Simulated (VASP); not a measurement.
## Ta16H3CCl: single point with PBE+D3(BJ)

The system is Ta16H3CCl, a slab with vacuum.

```
Ta C Cl H
1.0
     6.56989    0.00000    0.00000
     0.00000    6.56989    0.00000
     0.00000    0.00000   25.07522
Ta C Cl H
16 1 1 3
Direct
  0.25000 0.75000 0.31904
  0.25000 0.25000 0.31904
  0.75000 0.75000 0.31904
  0.75000 0.25000 0.31904
  0.50000 0.50000 0.38454
  0.50000 0.00000 0.38454
  0.00000 0.50000 0.38454
  0.00000 0.00000 0.38454
  0.75002 0.24936 0.45073
  0.74999 0.75259 0.44955
  0.25002 0.25091 0.45056
  0.25009 0.74846 0.44844
  0.01662 0.99540 0.51348
  0.99882 0.51068 0.51040
  0.48357 0.99552 0.51350
  0.50122 0.51035 0.51043
  0.75207 0.85040 0.64357
  0.75090 0.05972 0.59198
  0.75015 0.71037 0.61981
  0.89263 0.86922 0.66644
  0.61422 0.87084 0.66744
```

| Property | Result |
| --- | --- |
| Program | VASP 6.6.1 |
| Task | single point |
| Functional | PBE |
| Dispersion | D3(BJ) |
| Potentials or basis | VASP PAW PBE potentials, release 64 (Ta_pv, C, Cl, H) |
| Cutoff | 520 eV |
| k mesh | 3 × 3 × 1 |
| Occupations | gaussian, width 0.1 eV |
| Spin | no spin polarisation |
| Dipole correction | yes |
| Further INCAR settings | LREAL = Auto; ALGO = Normal; EDIFF = 1e-07; NBANDS = 111 |

```yaml
Largest_force: 0.777 eV/Å
Band_gap_on_the_k_mesh: zero (bands 95 and 96 overlap by 0.16 eV)
Dispersion_energy_per_atom: -0.336 eV
```

Forces on the atoms (eV/Å):
```
Ta   0.001  0.025  0.506
Ta   0.001 -0.001  0.577
Ta   0.000  0.002  0.671
Ta  -0.001  0.072  0.773
Ta   0.200 -0.171 -0.620
Ta   0.116  0.123 -0.669
Ta  -0.197 -0.168 -0.618
Ta  -0.111  0.121 -0.669
Ta   0.001  0.014  0.010
Ta   0.001 -0.004  0.004
Ta   0.001 -0.009  0.006
Ta   0.000  0.017  0.010
Ta   0.023  0.000 -0.016
Ta  -0.014 -0.013  0.009
Ta  -0.018  0.000 -0.011
Ta   0.012 -0.008  0.005
C   -0.007  0.038 -0.042
Cl  -0.003 -0.029  0.073
H   -0.001 -0.014 -0.011
H    0.005  0.002  0.004
H   -0.010  0.003  0.006
```

Levels at points of the mesh, in eV from the Fermi level:
```
           k point  band 91  band 92  band 93  band 94  band 95  band 96  band 97  band 98  band 99  band 100
(0.00, 0.00, 0.00)    -0.14    -0.08    -0.08     0.13     0.17     0.21     0.22     0.34     0.38      0.38
```

It took 18 min on 1 thread of AMD EPYC 9R45 96-Core Processor (Zen 5), on a shared host, peak memory 1.1 GiB.

Caveat: spin-orbit coupling is left out, which moves the levels of the heavy elements.
